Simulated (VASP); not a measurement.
# Co2HPdO4 in VASP: further runs, part 2 of 2

VASP 6.6.1.

## Step 3: Single point, PBEsol

Contents of INCAR:

```
PREC = Accurate ; ENCUT = 520
EDIFF = 1E-7 ; ISMEAR = 0
SIGMA = 0.1 ; LREAL = False
LASPH = True ; NELM = 100
ALGO = Normal ; ISIF = 2
LWAVE = False ; LCHARG = True
LDIPOL = True ; IDIPOL = 3
DIPOL = 0.5 0.5 0.484 ; GGA = PS
LELF = True ; LVHAR = True
LVACPOTAV = True ; NBANDS = 36
```

Contents of KPOINTS:

```
Automatic mesh
0
Gamma
  12 12 1
```

Contents of POSCAR:

```
Co2HPdO4
1.0
    2.8149341055      0.0000000000      0.0000000000
   -1.4074670527      2.4378044453      0.0000000000
    0.0000000000      0.0000000000     26.7806301527
O Co Pd H
4 2 1 1
Direct
    0.0000000000      0.0000000000      0.3173935771
    0.6666666667      0.3333333333      0.3885818984
    0.6666666667      0.3333333333      0.5373605131
    0.3333333333      0.6666666667      0.6131868015
    0.3333333333      0.6666666667      0.3529877377
    0.0000000000      0.0000000000      0.5721717601
    0.6666666667      0.3333333333      0.4624999255
    0.0000000000      0.0000000000      0.6282941763
```

Potentials or basis: VASP PAW PBE potentials, release 64 (O, Co, Pd, H).

Command:

```
$ cat potpaw_PBE.64/O/POTCAR potpaw_PBE.64/Co/POTCAR potpaw_PBE.64/Pd/POTCAR potpaw_PBE.64/H/POTCAR > POTCAR
$ mpirun -np 1 vasp_std > vasp.out
```

OUTCAR:

```text
PREC = Accurate
   ENCUT = 520
   EDIFF = 1E-7
   ISMEAR = 0
   LREAL = False
   LASPH = True
   NELM = 100
   ISIF = 2
   GGA = PS

 ion  position               nearest neighbor table
   1  0.000  0.000  0.317-   5 1.88   5 1.88   5 1.88
   2  0.667  0.333  0.389-   5 1.88   5 1.88   5 1.88   7 1.98
   3  0.667  0.333  0.537-   6 1.87   6 1.87   6 1.87   7 2.00
   4  0.333  0.667  0.613-   6 1.96   6 1.96   6 1.96
   5  0.333  0.667  0.353-   1 1.88   1 1.88   1 1.88   2 1.88   2 1.88   2 1.88
   6  0.000  0.000  0.572-   8 1.50   3 1.87   3 1.87   3 1.87   4 1.96   4 1.96   4 1.96
   7  0.667  0.333  0.462-   2 1.98   3 2.00
   8  0.000  0.000  0.628-   6 1.50

  LATTYP: Found a hexagonal cell.
 ALAT       =     2.8149341055
 C/A-ratio  =     9.5137680489

  Lattice vectors:

 A1 = (   2.8149341055,   0.0000000000,   0.0000000000)
 A2 = (  -1.4074670527,   2.4378044453,   0.0000000000)
 A3 = (   0.0000000000,   0.0000000000,  26.7806301527)

Analysis of symmetry for initial positions (statically):
=====================================================================
 Subroutine PRICEL returns:
 Original cell was already a primitive cell.

 Routine SETGRP: Setting up the symmetry group for a
 hexagonal supercell.

 Subroutine GETGRP returns: Found  6 space group operations
 (whereof  6 operations were pure point group operations)
 out of a pool of 24 trial point group operations.

The static configuration has the point symmetry C_3v.

Analysis of symmetry for dynamics (positions and initial velocities):
=====================================================================
 Subroutine PRICEL returns:
 Original cell was already a primitive cell.

 Routine SETGRP: Setting up the symmetry group for a
 hexagonal supercell.

 Subroutine GETGRP returns: Found  6 space group operations
 (whereof  6 operations were pure point group operations)
 out of a pool of 24 trial point group operations.

The dynamic configuration has the point symmetry C_3v.

 Subroutine INISYM returns: Found  6 space group operations
[... 134 lines left out ...]
 non-spin polarized calculation
 Gauss-broadening in eV      SIGMA  =   0.10
  energy-cutoff  :      520.00
  volume of cell :      183.78
 maximum number of plane-waves:      4975
 NGX is ok and might be reduce to    24
   NGX = 11   NGY = 11   NGZ = 99

 dipolmoment           0.000000      0.000000      0.034207 electrons x Angstroem

 number of electron      52.9999995 magnetization

 dipolmoment           0.000000      0.000000     -0.134239 electrons x Angstroem

 Free energy of the ion-electron system (eV)
  ---------------------------------------------------
  ext. energy  EPLUGINS =         0.00000000
  ---------------------------------------------------
  free energy    TOTEN  =       -50.72101306 eV

  energy without entropy =      -50.68845746  energy(sigma->0) =      -50.70473526

 E-fermi :  -0.8989     XC(G=0):  -5.1725

 val. band max:       -0.9011876934   @ k =   0.0833  -0.0000   0.0000
 cond. band min:      -0.8809904220   @ k =   0.0833   0.0833   0.0000
 fundamental gap:      0.0201972715
 Fermi energy:        -0.8989427432

 k-point     1 :       0.0000    0.0000    0.0000
  band No.  band energies     occupation
      1     -22.4721      2.00000
      2     -21.3603      2.00000
      3     -20.8852      2.00000
      4     -18.9156      2.00000
      5      -9.6111      2.00000
      6      -8.0615      2.00000
[... 730 lines left out ...]
     35       9.4328      0.00000
     36       9.8252      0.00000

------------------------ aborting loop because EDIFF is reached ----------------------------------------

  FORCE on cell =-STRESS in cart. coord.  units (eV):
  Direction    XX          YY          ZZ          XY          YZ          ZX
  --------------------------------------------------------------------------------------
  -------------------------------------------------------------------------------------
  Total       -0.2351457     -0.2351457     -0.6508135     -0.0000000      0.0000000      0.0000000
  in kB       -2.0500278     -2.0500278     -5.6738679     -0.0000000      0.0000000      0.0000000
  external PRESSURE =      -3.2579745 kB  Pullay stress =       0.0000000 kB

 VOLUME and BASIS-vectors are now :
 -----------------------------------------------------------------------------
  energy-cutoff  :      520.00
  volume of cell :      183.78
      direct lattice vectors                 reciprocal lattice vectors
     2.814934105  0.000000000  0.000000000     0.355248103  0.205102588  0.000000000
    -1.407467053  2.437804445  0.000000000     0.000000000  0.410205175  0.000000000
     0.000000000  0.000000000 26.780630153     0.000000000  0.000000000  0.037340421

 POSITION                                       TOTAL-FORCE (eV/Angst)
 -----------------------------------------------------------------------------------
      0.00000      0.00000      8.50000         0.000000      0.000000      0.932422
      1.40747      0.81260     10.40647        -0.000000      0.000000      0.219568
      1.40747      0.81260     14.39085        -0.000000      0.000000     -0.046380
     -0.00000      1.62520     16.42153        -0.000000      0.000000      0.083082
     -0.00000      1.62520      9.45323         0.000000     -0.000000     -1.139829
      0.00000      0.00000     15.32312         0.000000     -0.000000     -0.140415
      1.40747      0.81260     12.38604         0.000000     -0.000000      0.015421
      0.00000      0.00000     16.82611         0.000000      0.000000      0.076131
 -----------------------------------------------------------------------------------
    total drift:                               -0.000000      0.000000      0.000652

  FREE ENERGIE OF THE ION-ELECTRON SYSTEM (eV)
  ---------------------------------------------------
  free  energy   TOTEN  =       -50.7210130570 eV

  energy  without entropy=      -50.6884574634  energy(sigma->0) =      -50.70473526

 vacuum level on the upper side and lower side of the slab         3.249         6.789
```

OSZICAR:

```text
N       E                     dE             d eps       ncg     rms          rms(c)
DAV:   1     0.538846444548E+03    0.53885E+03   -0.23812E+04  1368   0.136E+03
DAV:   2     0.291432339441E+02   -0.50970E+03   -0.46680E+03  1612   0.351E+02
DAV:   3    -0.580925544768E+02   -0.87236E+02   -0.84504E+02  1704   0.164E+02
DAV:   4    -0.619157411654E+02   -0.38232E+01   -0.37722E+01  1576   0.377E+01
[... 12 lines left out ...]
DAV:  64    -0.507210142991E+02   -0.62039E-05   -0.92420E-06  1952   0.210E-02    0.284E-02
DAV:  65    -0.507210160498E+02   -0.17506E-05   -0.49601E-06  2020   0.130E-02    0.372E-02
DAV:  66    -0.507210117400E+02    0.43098E-05   -0.97831E-06  1324   0.153E-02    0.183E-02
DAV:  67    -0.507210130190E+02   -0.12790E-05   -0.33557E-07  1300   0.455E-03    0.183E-02
DAV:  68    -0.507210130570E+02   -0.38014E-07   -0.27976E-07  1068   0.265E-03
   1 F= -.50721013E+02 E0= -.50704735E+02  d E =-.325556E-01
```

stdout:

```text
POSCAR found type information on POSCAR O CoPdH
 POSCAR found :  4 types and       8 ions
 scaLAPACK will be used
 -----------------------------------------------------------------------------
|                                                                             |
[... 23 lines left out ...]
|     field-free region was found. Please increase the size of  your cell     |
|     in the dimension of the dipole correction to obtain accurate            |
|     workfunction values.                                                    |
|                                                                             |
 -----------------------------------------------------------------------------
```

It took 22 min on 1 thread of Intel Xeon 8259CL, shared host; peak memory 0.42 GiB.

Results:

| Quantity | Value |
| --- | --- |
| Free energy | -50.7210 eV |
| Largest force | 1.140 eV/Å |
| Band gap on the k mesh | zero (an odd number of electrons rules out a gap without spin polarisation) |

Forces in eV/Å, atoms in the order of the input:
```
O    0.000  0.000  0.932
O    0.000  0.000  0.220
O    0.000  0.000 -0.046
O    0.000  0.000  0.083
Co   0.000  0.000 -1.140
Co   0.000  0.000 -0.140
Pd   0.000  0.000  0.015
H    0.000  0.000  0.076
```

Caveat: the PAW data sets were made with another functional, which shifts forces and pressure a little; an odd number of electrons without spin polarisation forces a metal; a magnetic or distorted state may lie lower; the run has no spin polarisation; semilocal functionals often make such compounds metallic where correlation or magnetic order opens a gap, which also shifts bond lengths. Spin polarisation is off, so any magnetic state and its effect on volume and gap are missing.

The gap in the log of VASP goes by the Fermi energy; the results here count the filled bands.